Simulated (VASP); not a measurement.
# Mo (Im-3m) in VASP: further runs

Mo is run at these levels: PBEsol+D3(BJ); tasks: single point.

Program: VASP 6.6.1. These are calculated values, not measurements. Logs are shortened: lines on timing, memory, paths and dates and some standing lists are left out, and cuts for length are marked.

### Step 1. The cell of the first run

It takes space group Im-3m (No. 229, cubic). Conventional cell: a = 3.102 Å, b = 3.102 Å, c = 3.102 Å, α = 90.00°, β = 90.00°, γ = 90.00°. Mo (site symmetry m-3m) has 14 Mo at 2.69 to 3.10 Å within 3.5 Å.

### Step 2. Single point, PBEsol+D3(BJ)

File INCAR:

```
PREC = Accurate
ENCUT = 500
EDIFF = 1E-6
ISMEAR = 0
SIGMA = 0.1
LREAL = F
LASPH = T
NELM = 120
ALGO = Normal
ISIF = 2
LWAVE = F
LCHARG = F
GGA = PS
IVDW = 12
NBANDS = 13
GGA_COMPAT = F
```

File KPOINTS:

```
Automatic mesh
0
Gamma
  18 18 18
```

File POSCAR:

```
Mo
1.0
   -1.5508020526      1.5508020526      1.5508020526
    1.5508020526     -1.5508020526      1.5508020526
    1.5508020526      1.5508020526     -1.5508020526
Mo
1
Direct
    0.0000000000      0.0000000000      0.0000000000
```

Potentials or basis: VASP PAW PBE potentials, release 64 (Mo_sv).

Started as:

```sh
$ cat potpaw_PBE.64/Mo_sv/POTCAR > POTCAR
$ mpirun -np 1 vasp_std > vasp.out
```

OUTCAR:

```text
PREC = Accurate
   ENCUT = 500
   EDIFF = 1E-6
   ISMEAR = 0
   LREAL = F
   LASPH = T
   NELM = 120
   ISIF = 2
   GGA = PS
   IVDW = 12
 IVDW          = 12

 ion  position               nearest neighbor table
   1  0.000  0.000  0.000-

  LATTYP: Found a body centered cubic cell.
 ALAT       =     3.1016041052

  Lattice vectors:

 A1 = (  -1.5508020526,   1.5508020526,   1.5508020526)
 A2 = (   1.5508020526,  -1.5508020526,   1.5508020526)
 A3 = (   1.5508020526,   1.5508020526,  -1.5508020526)

Analysis of symmetry for initial positions (statically):
=====================================================================
 Subroutine PRICEL returns:
 Original cell was already a primitive cell.

 Routine SETGRP: Setting up the symmetry group for a
 body centered cubic supercell.

 Subroutine GETGRP returns: Found 48 space group operations
 (whereof 48 operations were pure point group operations)
 out of a pool of 48 trial point group operations.

The static configuration has the point symmetry O_h .

Analysis of symmetry for dynamics (positions and initial velocities):
=====================================================================
 Subroutine PRICEL returns:
 Original cell was already a primitive cell.

 Routine SETGRP: Setting up the symmetry group for a
 body centered cubic supercell.

 Subroutine GETGRP returns: Found 48 space group operations
 (whereof 48 operations were pure point group operations)
 out of a pool of 48 trial point group operations.

The dynamic configuration has the point symmetry O_h .

 Subroutine INISYM returns: Found 48 space group operations
 (whereof 48 operations are pure point group operations),
 and found     1 'primitive' translations

----------------------------------------------------------------------------------------

                                     Primitive cell

  volume of cell :      14.9186

  direct lattice vectors                    reciprocal lattice vectors
    -1.550802053  1.550802053  1.550802053     0.000000000  0.322413811  0.322413811
     1.550802053 -1.550802053  1.550802053     0.322413811  0.000000000  0.322413811
     1.550802053  1.550802053 -1.550802053     0.322413811  0.322413811  0.000000000

  length of vectors
     2.686067948  2.686067948  2.686067948     0.455961984  0.455961984  0.455961984

  position of ions in fractional coordinates (direct lattice)
     0.000000000  0.000000000  0.000000000

  ion indices of the primitive-cell ions
   primitive index   ion index
                 1           1

----------------------------------------------------------------------------------------
[... 82 lines left out ...]
   NUPDOWN=      -1.0000    fix difference up-down
   EMIN   =  10.00;   EMAX   =-10.00  energy-range for DOS
   EFERMI =   0.00;   METHOD = LEGACY
   ISMEAR =     0;   SIGMA  =   0.10  broadening in eV -4-tet -1-fermi 0-gaus
   EFERMI_NEDOS =   21; number of points for ismear=-14 and -15
   IALGO  =     38    algorithm
   IMIX   =      4    mixing-type and parameters
     AMIX     =   0.40;   BMIX     =  1.00
     AMIX_MAG =   1.60;   BMIX_MAG =  1.00
  volume/ion in A,a.u.               =      14.92       100.68
  Fermi-wavevector in a.u.,A,eV,Ry     =   1.602782  3.028819 34.952148  2.568910
  Thomas-Fermi vector in A             =   2.699548
   LORBIT       =      0    0 simple, 1 ext, 2 COOP (PROOUT), +10 PAW based schemes
   GGA     = PS    functional components
   LHFCALC =     F    Hartree Fock is set to
   AEXX    =    0.0000 exact exchange contribution
   IVDW    =    12    specifies the selected vdW correction
   LEPSILON=     F    determine dielectric tensor
   LRPA    =     F    only Hartree local field effects (RPA)
 non-spin polarized calculation
 Gauss-broadening in eV      SIGMA  =   0.10
  energy-cutoff  :      500.00
  volume of cell :       14.92
 maximum number of plane-waves:       394
   NGX =  9   NGY =  9   NGZ =  9

 number of electron      13.9999997 magnetization

 Free energy of the ion-electron system (eV)
  ---------------------------------------------------
  ext. energy  EPLUGINS =         0.00000000
  ---------------------------------------------------
  free energy    TOTEN  =       -11.76650543 eV

  energy without entropy =      -11.76442739  energy(sigma->0) =      -11.76546641

 E-fermi :  13.2570     XC(G=0): -13.7944

 val. band max:       13.2457460180   @ k =  -0.3889   0.4444   0.2778
 cond. band min:      13.2978805435   @ k =   0.3889   0.1111   0.0000
 fundamental gap:      0.0521345255
 Fermi energy:        13.2570168635

 k-point     1 :       0.0000    0.0000    0.0000
  band No.  band energies     occupation
      1     -47.9749      2.00000
      2     -21.1451      2.00000
      3     -21.1451      2.00000
      4     -21.1451      2.00000
      5       5.7969      2.00000
      6      11.7695      2.00000
      7      11.7695      2.00000
      8      11.7695      2.00000
      9      14.9623      0.00000
     10      14.9623      0.00000
     11      28.1031      0.00000
     12      28.1031      0.00000
     13      28.1031      0.00000
[... 354 lines left out ...]
  band No.  band energies     occupation
      1     -47.6531      2.00000
      2     -22.6767      2.00000
      3     -21.7081      2.00000
      4     -21.2318      2.00000
      5       8.0336      2.00000
      6       9.7622      2.00000
      7      13.2979      0.56333
      8      14.8872      0.00000
      9      16.1212      0.00000
     10      19.0053      0.00000
     11      25.5451      0.00000
     12      26.2484      0.00000
     13      30.8239      0.00000

 [... further k-points ...]

------------------------ aborting loop because EDIFF is reached ----------------------------------------

 Edisp (eV)   -0.73915

 E8    (eV) :    -0.5147

  FORCE on cell =-STRESS in cart. coord.  units (eV):
  Direction    XX          YY          ZZ          XY          YZ          ZX
  --------------------------------------------------------------------------------------
  -------------------------------------------------------------------------------------
  Total       0.05812     0.05812     0.05812     0.00000     0.00000    -0.00000
  in kB       6.24172     6.24172     6.24172     0.00000     0.00000    -0.00000
  external pressure =        6.24 kB  Pullay stress =        0.00 kB

 VOLUME and BASIS-vectors are now :
 -----------------------------------------------------------------------------
  energy-cutoff  :      500.00
  volume of cell :       14.92
      direct lattice vectors                 reciprocal lattice vectors
    -1.550802053  1.550802053  1.550802053     0.000000000  0.322413811  0.322413811
     1.550802053 -1.550802053  1.550802053     0.322413811  0.000000000  0.322413811
     1.550802053  1.550802053 -1.550802053     0.322413811  0.322413811  0.000000000

 POSITION                                       TOTAL-FORCE (eV/Angst)
 -----------------------------------------------------------------------------------
      0.00000      0.00000      0.00000        -0.000000      0.000000      0.000000
 -----------------------------------------------------------------------------------
    total drift:                                0.000000     -0.000000      0.000000

  FREE ENERGIE OF THE ION-ELECTRON SYSTEM (eV)
  ---------------------------------------------------
  free  energy   TOTEN  =       -12.5056582621 eV

  energy  without entropy=      -12.5035802271  energy(sigma->0) =      -12.50461924
```

OSZICAR:

```text
N       E                     dE             d eps       ncg     rms          rms(c)
DAV:   1     0.891854629215E+02    0.89185E+02   -0.78630E+03  5144   0.108E+03
DAV:   2    -0.113322271560E+02   -0.10052E+03   -0.96713E+02  5755   0.308E+02
DAV:   3    -0.124845155832E+02   -0.11523E+01   -0.11494E+01  5705   0.325E+01
DAV:   4    -0.124869905129E+02   -0.24749E-02   -0.24749E-02  5640   0.184E+00
DAV:   5    -0.124870048016E+02   -0.14289E-04   -0.14289E-04  5795   0.126E-01    0.176E+01
DAV:   6    -0.118676087293E+02    0.61940E+00   -0.72281E-01  5240   0.105E+01    0.511E+00
DAV:   7    -0.117723517797E+02    0.95257E-01   -0.15350E-01  5620   0.460E+00    0.889E-01
DAV:   8    -0.117664847259E+02    0.58671E-02   -0.40007E-03  5260   0.802E-01    0.202E-01
DAV:   9    -0.117664987128E+02   -0.13987E-04   -0.77790E-05  5963   0.106E-01    0.932E-02
DAV:  10    -0.117665051792E+02   -0.64663E-05   -0.87781E-06  5285   0.350E-02    0.508E-03
DAV:  11    -0.117665054292E+02   -0.25007E-06   -0.66772E-08  2890   0.288E-03
   1 F= -.12505658E+02 E0= -.12504619E+02  d E =-.207803E-02
```

It took 33 s on 1 thread of Intel Xeon (Emerald Rapids), shared host; peak memory 0.16 GiB.

Results:

| Quantity | Value |
| --- | --- |
| Free energy | -12.5057 eV |
| Pressure | 0.6 GPa |
| Band gap on the k mesh | zero (bands 7 and 8 overlap by 5.75 eV) |
| Dispersion energy per atom | -0.739 eV |

Caveat: the PAW data sets were made with another functional, which shifts forces and pressure a little.

### Step 3. Single point, PBEsol+D3(BJ)

This run uses another cell than the first one, of 15.33 Å³/atom.

File INCAR:

```
SYSTEM = Mo
PREC = Accurate
ENCUT = 500
EDIFF = 1E-6
ISMEAR = 0
SIGMA = 0.1
LREAL = .False.
LASPH = .True.
NELM = 120
ALGO = Normal
ISIF = 2
LWAVE = .False.
LCHARG = .True.
GGA = PS
IVDW = 12
LELF = .True.
LVHAR = .True.
NBANDS = 13
GGA_COMPAT = .False.
```

File KPOINTS:

```
Automatic mesh
0
Gamma
  8 8 8
  0 0 0
```

File POSCAR:

```
Mo
1.0
   -1.5650000000      1.5650000000      1.5650000000
    1.5650000000     -1.5650000000      1.5650000000
    1.5650000000      1.5650000000     -1.5650000000
Mo
1
Direct
    0.0000000000      0.0000000000      0.0000000000
```

Potentials or basis: VASP PAW PBE potentials, release 64 (Mo_sv).

Started as:

```sh
$ cat potpaw_PBE.64/Mo_sv/POTCAR > POTCAR
$ mpirun -np 1 vasp_std > vasp.out
```

OUTCAR:

```text
SYSTEM = Mo
   PREC = Accurate
   ENCUT = 500
   EDIFF = 1E-6
   ISMEAR = 0
   LREAL = .False.
   LASPH = .True.
   NELM = 120
   ISIF = 2
   GGA = PS
   IVDW = 12
 IVDW          = 12

 ion  position               nearest neighbor table
   1  0.000  0.000  0.000-

  LATTYP: Found a body centered cubic cell.
 ALAT       =     3.1300000000

  Lattice vectors:

 A1 = (  -1.5650000000,   1.5650000000,   1.5650000000)
 A2 = (   1.5650000000,  -1.5650000000,   1.5650000000)
 A3 = (   1.5650000000,   1.5650000000,  -1.5650000000)

[... 562 lines left out ...]

 [... further k-points ...]

------------------------ aborting loop because EDIFF is reached ----------------------------------------

 Edisp (eV)   -0.71909

 E8    (eV) :    -0.5007

  FORCE on cell =-STRESS in cart. coord.  units (eV):
  Direction    XX          YY          ZZ          XY          YZ          ZX
  --------------------------------------------------------------------------------------
  -------------------------------------------------------------------------------------
  Total      -0.62714    -0.62714    -0.62714     0.00000     0.00000    -0.00000
  in kB     -65.53481   -65.53481   -65.53481     0.00000     0.00000    -0.00000
  external pressure =      -65.53 kB  Pullay stress =        0.00 kB

 VOLUME and BASIS-vectors are now :
 -----------------------------------------------------------------------------
  energy-cutoff  :      500.00
  volume of cell :       15.33
      direct lattice vectors                 reciprocal lattice vectors
    -1.565000000  1.565000000  1.565000000     0.000000000  0.319488818  0.319488818
     1.565000000 -1.565000000  1.565000000     0.319488818  0.000000000  0.319488818
     1.565000000  1.565000000 -1.565000000     0.319488818  0.319488818  0.000000000

 POSITION                                       TOTAL-FORCE (eV/Angst)
 -----------------------------------------------------------------------------------
      0.00000      0.00000      0.00000         0.000000      0.000000     -0.000000
 -----------------------------------------------------------------------------------
    total drift:                                0.000000     -0.000000     -0.000000

  FREE ENERGIE OF THE ION-ELECTRON SYSTEM (eV)
  ---------------------------------------------------
  free  energy   TOTEN  =       -12.4750402707 eV

  energy  without entropy=      -12.4703294806  energy(sigma->0) =      -12.47268488
```

OSZICAR:

```text
N       E                     dE             d eps       ncg     rms          rms(c)
DAV:   1     0.914971208901E+02    0.91497E+02   -0.78637E+03   754   0.108E+03
DAV:   2    -0.113677566705E+02   -0.10286E+03   -0.98770E+02   884   0.309E+02
DAV:   3    -0.125200582010E+02   -0.11523E+01   -0.11505E+01   809   0.326E+01
DAV:   4    -0.125223993047E+02   -0.23411E-02   -0.23411E-02   859   0.182E+00
DAV:   5    -0.125224135189E+02   -0.14214E-04   -0.14213E-04   839   0.127E-01    0.166E+01
DAV:   6    -0.118578764608E+02    0.66454E+00   -0.77752E-01   764   0.108E+01    0.452E+00
DAV:   7    -0.117613125095E+02    0.96564E-01   -0.15837E-01   834   0.464E+00    0.971E-01
DAV:   8    -0.117561265129E+02    0.51860E-02   -0.48169E-03   769   0.892E-01    0.194E-01
DAV:   9    -0.117559468895E+02    0.17962E-03   -0.20208E-04   829   0.172E-01    0.653E-02
DAV:  10    -0.117559525200E+02   -0.56305E-05   -0.16022E-05   814   0.485E-02    0.270E-03
DAV:  11    -0.117559528683E+02   -0.34837E-06   -0.14454E-07   432   0.490E-03
   1 F= -.12475040E+02 E0= -.12472685E+02  d E =-.471079E-02
```

stdout:

```text
POSCAR found type information on POSCAR Mo
 POSCAR found :  1 types and       1 ions
 scaLAPACK will be used
 -----------------------------------------------------------------------------
|                                                                             |
|                                                                             |
|     You enforced a specific xc type in the INCAR file but a different       |
|     I HOPE YOU KNOW WHAT YOU ARE DOING!                                     |
|                                                                             |
 -----------------------------------------------------------------------------

 LDA part: xc-table for (Slater+PW92), standard interpolation
 POSCAR, INCAR and KPOINTS ok, starting setup
 FFT: planning ... GRIDC
 FFT: planning ... GRID_SOFT
 FFT: planning ... GRID
 WAVECAR not read
 entering main loop
```

It took 5.5 s on 1 thread of Intel Xeon 8481C, shared host; peak memory 0.14 GiB.

Results:

- Free energy: -12.4750 eV
- Pressure: -6.6 GPa
- Band gap on the k mesh: zero (bands 7 and 8 overlap by 5.53 eV)
- Dispersion energy per atom: -0.719 eV

Levels at points of the mesh, in eV from the Fermi level:
```
           k point  band 4  band 5  band 6  band 7  band 8  band 9  band 10  band 11
(0.00, 0.00, 0.00)  -34.31   -7.22   -1.28   -1.28   -1.28    1.81     1.81    14.97
(0.50, 0.00, 0.00)  -34.32   -5.34   -3.38    1.81    1.86    2.50     5.05    12.06
(0.50, 0.50, 0.50)  -35.34   -5.49   -5.49    4.25    4.25    4.25     9.30     9.30
```

Caveat: the cell stands under tension; the PAW data sets were made with another functional, which shifts forces and pressure a little.

The gap in the log of VASP goes by the Fermi energy; the results here count the filled bands.